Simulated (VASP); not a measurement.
# Cr (Im-3m) in VASP: a series of runs

The runs below take Cr through single point, with LDA.

Everything below comes from runs of VASP 6.6.1. Logs are shortened: lines on timing, memory, paths and dates and some standing lists are left out, and cuts for length are marked.

**1. The cell of the first run**

The structure is cubic, space group Im-3m (No. 229). The conventional cell has a = 2.940 Å, b = 2.940 Å, c = 2.940 Å, α = 90.00°, β = 90.00°, γ = 90.00°. Within 3.4 Å of Cr (site symmetry m-3m) lie 14 Cr at 2.55 to 2.94 Å.

**2. Single point, LDA, collinear spin, ferromagnetic start**

Contents of INCAR:

```
SYSTEM = Cr
PREC = Accurate
ENCUT = 500
EDIFF = 1E-6
ISMEAR = 0
SIGMA = 0.05
LREAL = .False.
LASPH = .True.
NELM = 200
ALGO = Normal
ISIF = 2
LWAVE = .False.
LCHARG = .False.
ISPIN = 2
MAGMOM = 2.1
LORBIT = 11
LMAXMIX = 4
NBANDS = 16
GGA_COMPAT = .False.
```

Contents of KPOINTS:

```
regular mesh
0
Gamma
  16 16 16
  0 0 0
```

Contents of POSCAR:

```
Cr
1.0
   -1.4702307093      1.4702307093      1.4702307093
    1.4702307093     -1.4702307093      1.4702307093
    1.4702307093      1.4702307093     -1.4702307093
Cr
1
Direct
    0.0000000000      0.0000000000      0.0000000000
```

Potentials or basis: VASP PAW LDA potentials, release 64 (Cr_pv).

Run with:

```bash
$ cat potpaw_LDA.64/Cr_pv/POTCAR > POTCAR
$ mpirun -np 1 vasp_std > vasp.out
```

OUTCAR:

```text
SYSTEM = Cr
   PREC = Accurate
   ENCUT = 500
   EDIFF = 1E-6
   ISMEAR = 0
   LREAL = .False.
   LASPH = .True.
   NELM = 200
   ISIF = 2
   ISPIN = 2
   LORBIT = 11

 ion  position               nearest neighbor table
   1  0.000  0.000  0.000-

  LATTYP: Found a body centered cubic cell.
 ALAT       =     2.9404614186

  Lattice vectors:

 A1 = (  -1.4702307093,   1.4702307093,   1.4702307093)
 A2 = (   1.4702307093,  -1.4702307093,   1.4702307093)
 A3 = (   1.4702307093,   1.4702307093,  -1.4702307093)

Analysis of symmetry for initial positions (statically):
=====================================================================
 Subroutine PRICEL returns:
 Original cell was already a primitive cell.

 Routine SETGRP: Setting up the symmetry group for a
 body centered cubic supercell.

 Subroutine GETGRP returns: Found 48 space group operations
 (whereof 48 operations were pure point group operations)
 out of a pool of 48 trial point group operations.

The static configuration has the point symmetry O_h .

Analysis of symmetry for dynamics (positions and initial velocities):
=====================================================================
 Subroutine PRICEL returns:
 Original cell was already a primitive cell.

 Routine SETGRP: Setting up the symmetry group for a
 body centered cubic supercell.

 Subroutine GETGRP returns: Found 48 space group operations
 (whereof 48 operations were pure point group operations)
 out of a pool of 48 trial point group operations.

The dynamic configuration has the point symmetry O_h .

Analysis of structural, dynamic, and magnetic symmetry:
=====================================================================
 Subroutine PRICEL returns:
 Original cell was already a primitive cell.

 Routine SETGRP: Setting up the symmetry group for a
 body centered cubic supercell.

 Subroutine GETGRP returns: Found 48 space group operations
 (whereof 48 operations were pure point group operations)
 out of a pool of 48 trial point group operations.

The overall configuration has the point symmetry O_h .

 Subroutine INISYM returns: Found 48 space group operations
 (whereof 48 operations are pure point group operations),
 and found     1 'primitive' translations

----------------------------------------------------------------------------------------

                                     Primitive cell

  volume of cell :      12.7121

  direct lattice vectors                    reciprocal lattice vectors
    -1.470230709  1.470230709  1.470230709     0.000000000  0.340082680  0.340082680
     1.470230709 -1.470230709  1.470230709     0.340082680  0.000000000  0.340082680
     1.470230709  1.470230709 -1.470230709     0.340082680  0.340082680  0.000000000

  length of vectors
     2.546514287  2.546514287  2.546514287     0.480949539  0.480949539  0.480949539

  position of ions in fractional coordinates (direct lattice)
     0.000000000  0.000000000  0.000000000

  ion indices of the primitive-cell ions
   primitive index   ion index
                 1           1

----------------------------------------------------------------------------------------

 KPOINTS: regular mesh

Automatic generation of k-mesh.
 Grid dimensions read from file:
 generate k-points for:   16   16   16

 Generating k-lattice:

  Cartesian coordinates                     Fractional coordinates (reciprocal lattice)
     0.000000000  0.021255168  0.021255168     0.062500000  0.000000000  0.000000000
     0.021255168  0.000000000  0.021255168     0.000000000  0.062500000  0.000000000
     0.021255168  0.021255168  0.000000000     0.000000000  0.000000000  0.062500000

  Length of vectors
     0.030059346  0.030059346  0.030059346

  Shift w.r.t. Gamma in fractional coordinates (k-lattice)
     0.000000000  0.000000000  0.000000000

 Subroutine IBZKPT returns following result:
 ===========================================

 Found    145 irreducible k-points:

 Following reciprocal coordinates:
            Coordinates               Weight
  0.000000  0.000000  0.000000      1.000000
  0.062500  0.000000  0.000000     12.000000
  0.125000  0.000000  0.000000     12.000000
  0.187500  0.000000  0.000000     12.000000
  0.250000  0.000000  0.000000     12.000000
  0.312500  0.000000  0.000000     12.000000
[... 16 lines left out ...]
  0.187500  0.187500  0.000000     24.000000
  0.250000  0.187500 -0.000000     48.000000
 [... further k-points ...]
   k-points           NKPTS =    145   k-points in BZ     NKDIM =    145   number of bands    NBANDS=     16
   number of dos      NEDOS =    301   number of ions     NIONS =      1
   total plane-waves  NPLWV =   8000
   dimension x,y,z NGX =    20 NGY =   20 NGZ =   20
   dimension x,y,z NGXF=    40 NGYF=   40 NGZF=   40
   ions per type =               1
   NGX,Y,Z   is equivalent  to a cutoff of  13.06, 13.06, 13.06 a.u.
   NGXF,Y,Z  is equivalent  to a cutoff of  26.11, 26.11, 26.11 a.u.
 SYSTEM =  Cr
   PREC   = accura    normal or accurate (medium, high low for compatibility)
   ISTART =      0    job   : 0-new  1-cont  2-samecut
   ICHARG =      2    charge: 1-file 2-atom 10-const
   ISPIN  =      2    spin polarized calculation?
   LNONCOLLINEAR =      F non collinear calculations
   LSORBIT =      F    spin-orbit coupling
   LASPH  =      T    aspherical Exc in radial PAW
   ENCUT  =  500.0 eV  36.75 Ry    6.06 a.u.   4.64  4.64  4.64*2*pi/ulx,y,z
   NELM   =    200;   NELMIN=  2; NELMDL= -5     # of ELM steps
   EDIFF  = 0.1E-05   stopping-criterion for ELM
   LREAL  =      F    real-space projection
   EDIFFG = 0.1E-04   stopping-criterion for IOM
   NSW    =      0    number of steps for IOM
   IBRION =     -1    ionic relax: 0-MD 1-quasi-New 2-CG
   NFREE  =      0    steps in history (QN), initial steepest desc. (CG)
   ISIF   =      2    stress and relaxation
   ISYM   =      2    0-nonsym 1-usesym 2-fastsym
   POTIM  = 0.5000    time-step for ionic-motion
   TEBEG  =    0.0;   TEEND  =   0.0 temperature during run
   PSTRESS=    0.0 pullay stress
   NELECT =      12.0000    total number of electrons
   NUPDOWN=      -1.0000    fix difference up-down
   EMIN   =  10.00;   EMAX   =-10.00  energy-range for DOS
   EFERMI =   0.00;   METHOD = LEGACY
   ISMEAR =     0;   SIGMA  =   0.05  broadening in eV -4-tet -1-fermi 0-gaus
   EFERMI_NEDOS =   21; number of points for ismear=-14 and -15
   IALGO  =     38    algorithm
   IMIX   =      4    mixing-type and parameters
     AMIX     =   0.40;   BMIX     =  1.00
     AMIX_MAG =   1.60;   BMIX_MAG =  1.00
  volume/ion in A,a.u.               =      12.71        85.79
  Fermi-wavevector in a.u.,A,eV,Ry     =   1.605942  3.034790 35.090086  2.579049
  Thomas-Fermi vector in A             =   2.702208
   LORBIT       =     11    0 simple, 1 ext, 2 COOP (PROOUT), +10 PAW based schemes
   GGA     = CA    functional components
   LHFCALC =     F    Hartree Fock is set to
   AEXX    =    0.0000 exact exchange contribution
   IVDW    =     0    specifies the selected vdW correction
   LEPSILON=     F    determine dielectric tensor
   LRPA    =     F    only Hartree local field effects (RPA)
 spin polarized calculation
 Gauss-broadening in eV      SIGMA  =   0.05
  energy-cutoff  :      500.00
  volume of cell :       12.71
 maximum number of plane-waves:       336
   NGX =  9   NGY =  9   NGZ =  9

 number of electron      12.0000013 magnetization      -0.0004019

 number of electron      12.0000013 magnetization       0.0000313

 Free energy of the ion-electron system (eV)
  ---------------------------------------------------
  ext. energy  EPLUGINS =         0.00000000
  ---------------------------------------------------
  free energy    TOTEN  =       -10.40185106 eV

  energy without entropy =      -10.40066846  energy(sigma->0) =      -10.40125976

 E-fermi :   9.4206     XC(G=0): -13.4499

 val. band max:        9.4091885410   @ k =  -0.3125   0.3125   0.2500
 cond. band min:       9.4223976339   @ k =  -0.2500   0.3125   0.1250
 fundamental gap:      0.0132090929
 Fermi energy:         9.4206077745

 spin component 1

 k-point     1 :       0.0000    0.0000    0.0000
  band No.  band energies     occupation
      1     -32.9930      1.00000
      2     -32.9930      1.00000
      3     -32.9930      1.00000
      4       2.0327      1.00000
      5       8.6576      1.00000
      6       8.6576      1.00000
[... 8 lines left out ...]
     15      37.7483      0.00000
     16      41.3432      0.00000

 k-point     2 :       0.0625    0.0000    0.0000
  band No.  band energies     occupation
      1     -33.0205      1.00000
      2     -33.0016      1.00000
      3     -32.9931      1.00000
      4       2.1908      1.00000
      5       8.6003      1.00000
      6       8.6487      1.00000
[... 8 lines left out ...]
     15      38.0375      0.00000
     16      39.3945      0.00000

 k-point     3 :       0.1250    0.0000    0.0000
  band No.  band energies     occupation
      1     -33.0983      1.00000
      2     -33.0261      1.00000
      3     -32.9935      1.00000
      4       2.6501      1.00000
      5       8.4400      1.00000
      6       8.6012      1.00000
[... 8 lines left out ...]
     15      37.2566      0.00000
     16      37.4779      0.00000
[... 362 lines left out ...]
 k-point    23 :       0.1875    0.1875    0.0000
  band No.  band energies     occupation
      1     -33.4650      1.00000
      2     -33.1568      1.00000
      3     -33.0421      1.00000
      4       5.3608      1.00000
      5       7.7072      1.00000
      6       7.9375      1.00000
[... 8 lines left out ...]
     15      37.0955      0.00000
     16      40.4088      0.00000

 k-point    24 :       0.2500    0.1875   -0.0000
  band No.  band energies     occupation
      1     -33.5354      1.00000
      2     -33.2143      1.00000
      3     -33.0510      1.00000
      4       5.9665      1.00000
      5       7.5042      1.00000
      6       7.9926      1.00000
[... 8 lines left out ...]
     15      37.3071      0.00000
     16      41.1712      0.00000

 [... further k-points ...]

 spin component 2

 k-point     1 :       0.0000    0.0000    0.0000
  band No.  band energies     occupation
      1     -32.9930      1.00000
      2     -32.9930      1.00000
      3     -32.9930      1.00000
      4       2.0328      1.00000
      5       8.6575      1.00000
      6       8.6575      1.00000
[... 8 lines left out ...]
     15      37.7486      0.00000
     16      41.3431      0.00000

 k-point     2 :       0.0625    0.0000    0.0000
  band No.  band energies     occupation
      1     -33.0205      1.00000
      2     -33.0016      1.00000
      3     -32.9931      1.00000
      4       2.1909      1.00000
      5       8.6001      1.00000
      6       8.6486      1.00000
[... 8 lines left out ...]
     15      38.0377      0.00000
     16      39.3945      0.00000

 k-point     3 :       0.1250    0.0000    0.0000
  band No.  band energies     occupation
      1     -33.0983      1.00000
      2     -33.0261      1.00000
      3     -32.9935      1.00000
      4       2.6501      1.00000
      5       8.4399      1.00000
      6       8.6011      1.00000
[... 8 lines left out ...]
     15      37.2565      0.00000
     16      37.4779      0.00000
[... 362 lines left out ...]
 k-point    23 :       0.1875    0.1875    0.0000
  band No.  band energies     occupation
      1     -33.4650      1.00000
      2     -33.1568      1.00000
      3     -33.0421      1.00000
      4       5.3609      1.00000
      5       7.7072      1.00000
      6       7.9374      1.00000
[... 8 lines left out ...]
     15      37.0956      0.00000
     16      40.4088      0.00000

 k-point    24 :       0.2500    0.1875   -0.0000
  band No.  band energies     occupation
      1     -33.5354      1.00000
      2     -33.2143      1.00000
      3     -33.0510      1.00000
      4       5.9666      1.00000
      5       7.5042      1.00000
      6       7.9926      1.00000
[... 8 lines left out ...]
     15      37.3072      0.00000
     16      41.1713      0.00000

 [... further k-points ...]

------------------------ aborting loop because EDIFF is reached ----------------------------------------

  FORCE on cell =-STRESS in cart. coord.  units (eV):
  Direction    XX          YY          ZZ          XY          YZ          ZX
  --------------------------------------------------------------------------------------
  -------------------------------------------------------------------------------------
  Total       -2.7216703     -2.7216703     -2.7216703     -0.0000000     -0.0000000      0.0000000
  in kB     -343.0280550   -343.0280550   -343.0280550     -0.0000000     -0.0000000      0.0000000
  external PRESSURE =    -343.0280550 kB  Pullay stress =       0.0000000 kB

 VOLUME and BASIS-vectors are now :
 -----------------------------------------------------------------------------
  energy-cutoff  :      500.00
  volume of cell :       12.71
      direct lattice vectors                 reciprocal lattice vectors
    -1.470230709  1.470230709  1.470230709     0.000000000  0.340082680  0.340082680
     1.470230709 -1.470230709  1.470230709     0.340082680  0.000000000  0.340082680
     1.470230709  1.470230709 -1.470230709     0.340082680  0.340082680  0.000000000

 POSITION                                       TOTAL-FORCE (eV/Angst)
 -----------------------------------------------------------------------------------
      0.00000      0.00000      0.00000         0.000000     -0.000000      0.000000
 -----------------------------------------------------------------------------------
    total drift:                                0.000000      0.000000      0.000000

  FREE ENERGIE OF THE ION-ELECTRON SYSTEM (eV)
  ---------------------------------------------------
  free  energy   TOTEN  =       -10.4018510558 eV

  energy  without entropy=      -10.4006684590  energy(sigma->0) =      -10.40125976

 total charge

# of ion       s       p       d       tot
------------------------------------------
    1        0.398   6.343   4.133  10.873

 magnetization (x)

# of ion       s       p       d       tot
------------------------------------------
    1        0.000  -0.000  -0.000  -0.000
```

It took 41 s on 1 thread of Intel Xeon 8481C, shared host; peak memory 0.15 GiB.

Results:

| Property | Result |
| --- | --- |
| Free energy | -10.4019 eV |
| Pressure | -34.3 GPa |
| Band gap on the k mesh | zero (filled and empty bands overlap) |
| Net moment | 0.00 μB per cell |
| Valence electrons inside the program's atomic spheres | Cr 10.87 |

Levels at points of the mesh, in eV from the Fermi level:
Spin up:
| k point | band 2 | band 3 | band 4 | band 5 | band 6 | band 7 | band 8 | band 9 | band 10 | band 11 |
| --- | --- | --- | --- | --- | --- | --- | --- | --- | --- | --- |
| (0.00, 0.00, 0.00) | -42.41 | -42.41 | -7.39 | -0.76 | -0.76 | -0.76 | 0.99 | 0.99 | 5.32 | 21.65 |
| (0.50, 0.00, 0.00) | -42.64 | -42.42 | -3.94 | -2.11 | 0.99 | 1.05 | 1.27 | 2.54 | 5.32 | 8.89 |
| (0.50, 0.50, 0.50) | -42.90 | -42.90 | -3.75 | -3.75 | 2.20 | 2.20 | 2.20 | 5.32 | 9.83 | 9.83 |
Spin down:
```csv
k point,band 3,band 4,band 5,band 6,band 7,band 8,band 9,band 10
"(0.00, 0.00, 0.00)",-42.41,-7.39,-0.76,-0.76,-0.76,0.99,0.99,5.32
"(0.50, 0.00, 0.00)",-42.42,-3.94,-2.11,0.99,1.05,1.27,2.54,5.32
"(0.50, 0.50, 0.50)",-42.90,-3.75,-3.75,2.20,2.20,2.20,5.32,9.83
```

Caveat: the cell stands under tension; the moments typed at the start vanished in this run.

**3. Single point, LDA, collinear spin, ferromagnetic start**

This run uses another cell than the first one, of 12.23 Å³/atom.

Contents of INCAR:

```
ALGO = Normal
EDIFF = 1E-6
ENCUT = 500
GGA = CA
GGA_COMPAT = False
ISIF = 2
ISMEAR = 0
ISPIN = 2
LASPH = True
LCHARG = False
LMAXMIX = 4
LORBIT = 11
LREAL = False
LWAVE = False
MAGMOM = 2.1
NBANDS = 16
NELM = 200
PREC = Accurate
SIGMA = 0.05
```

Contents of KPOINTS:

```
k-points
0
Gamma
  16 16 16
```

Contents of POSCAR:

```
Cr
1.0
   -1.4514996161      1.4514996161      1.4514996161
    1.4514996161     -1.4514996161      1.4514996161
    1.4514996161      1.4514996161     -1.4514996161
Cr
1
Direct
    0.0000000000      0.0000000000      0.0000000000
```

Potentials or basis: VASP PAW LDA potentials, release 64 (Cr_pv).

Run with:

```bash
$ cat potpaw_LDA.64/Cr_pv/POTCAR > POTCAR
$ mpirun -np 1 vasp_std > vasp.out
```

Wall time 47 s (1 thread of Intel Xeon 8481C, shared host); peak memory 0.15 GiB.

It converged, with:

* Free energy: -10.4952 eV
* Pressure: -28.2 GPa
* Band gap on the k mesh: zero (filled and empty bands overlap)
* Net moment: 0.00 μB per cell
* Valence electrons inside the program's atomic spheres: Cr 10.94

Levels at points of the mesh, in eV from the Fermi level:
Spin up:
| k point | band 2 | band 3 | band 4 | band 5 | band 6 | band 7 | band 8 | band 9 | band 10 | band 11 |
| --- | --- | --- | --- | --- | --- | --- | --- | --- | --- | --- |
| (0.00, 0.00, 0.00) | -42.37 | -42.37 | -7.53 | -0.80 | -0.80 | -0.80 | 1.05 | 1.05 | 5.35 | 21.96 |
| (0.50, 0.00, 0.00) | -42.62 | -42.37 | -4.11 | -2.23 | 1.05 | 1.13 | 1.35 | 2.68 | 5.34 | 9.32 |
| (0.50, 0.50, 0.50) | -42.91 | -42.91 | -3.96 | -3.96 | 2.32 | 2.32 | 2.32 | 5.34 | 10.16 | 10.16 |
Spin down:
```
           k point  band 3  band 4  band 5  band 6  band 7  band 8  band 9  band 10
(0.00, 0.00, 0.00)  -42.37   -7.53   -0.80   -0.80   -0.80    1.05    1.05     5.35
(0.50, 0.00, 0.00)  -42.37   -4.11   -2.23    1.05    1.13    1.35    2.68     5.34
(0.50, 0.50, 0.50)  -42.91   -3.96   -3.96    2.32    2.32    2.32    5.34    10.16
```

Caveat: the cell stands under tension; the moments typed at the start vanished in this run.

(Continued in part 2 of 2.)

The gap in the log of VASP goes by the Fermi energy; the results here count the filled bands.